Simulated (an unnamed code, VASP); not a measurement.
# Two plane-wave programs on SiO2

```
Si O
1.0
     4.17730    0.00000    0.00000
     0.00000    4.17730    0.00000
     0.00000    0.00000    2.66520
Si O
2 4
Direct
  0.00000 0.00000 0.00000
  0.50000 0.50000 0.50000
  0.30590 0.30590 0.00000
  0.19410 0.80590 0.50000
  0.69410 0.69410 0.00000
  0.80590 0.19410 0.50000
```

Alike in both runs: task relaxation of cell and atoms; functional RPBE; k mesh 6 × 6 × 8; no spin polarisation.

```csv
,VASP,unnamed code
version,VASP 6.6.1,unnamed code
potentials or method,"VASP PAW PBE potentials, release 64 (Si, O), cutoff 600 eV","plane waves, PAW"
occupations,"gaussian, width 0.01 eV",fixed
valence electrons in the cell,32,32
```

The unnamed code gave:

* relaxed volume (Å³/atom): 8.22
* relaxed length of the cell vector where the two differ most in proportion (Å): 4.274

Which values does VASP return?

Relaxed volume (Å³/atom): 8.19; relaxed length of the cell vector where the two differ most in proportion (Å): 4.266.

VASP's potentials were made for PBE, not for RPBE.
